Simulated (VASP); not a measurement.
AcCuGe: single point with PBEsol

The system is AcCuGe.

```
CELL_PARAMETERS angstrom
4.26714 0.00000 0.00000
-2.13357 3.69545 0.00000
0.00000 0.00000 4.36362
ATOMIC_POSITIONS crystal
Ac 0.00000 0.00000 0.00000
Cu 0.66667 0.33333 0.50000
Ge 0.33333 0.66667 0.50000
```

```json
{"Program": "VASP 6.6.1", "Task": "single point", "Functional": "PBEsol", "Potentials or basis": "VASP PAW PBE potentials, release 64 (Ac, Cu, Ge_d)", "Cutoff": "520 eV", "k mesh": "8 × 8 × 8", "Occupations": "gaussian, width 0.05 eV", "Spin": "no spin polarisation", "Dipole correction": "no", "Further INCAR settings": "ALGO = Normal; EDIFF = 1e-07; NBANDS = 25"}
```

The pressure is 0.4 GPa. The band gap on the k mesh is zero (bands 18 and 19 overlap by 1.02 eV).

Stress tensor (GPa, compression positive):
```
0.47 0.00 0.00
0.00 0.47 0.00
0.00 0.00 0.31
```

Levels at points of the mesh, in eV from the Fermi level:
```csv
k point,band 16,band 17,band 18,band 19,band 20,band 21
"(0.00, 0.00, 0.00)",-0.27,-0.27,-0.09,0.03,0.98,3.86
"(0.50, 0.00, 0.00)",-3.05,-0.79,-0.46,-0.14,2.62,3.73
"(0.00, 0.00, 0.50)",-2.97,0.88,0.88,1.95,1.95,2.08
"(0.50, 0.00, 0.50)",-2.82,-1.82,-1.56,0.49,2.96,4.73
```

Run time: 39 s on 1 thread of Intel(R) Xeon(R) 6975P-C (Granite Rapids), with other jobs on the host, peak memory 0.26 GiB.

Caveat: the PAW data sets were made with another functional, which shifts forces and pressure a little; spin-orbit coupling is left out, which moves the levels of the heavy elements.
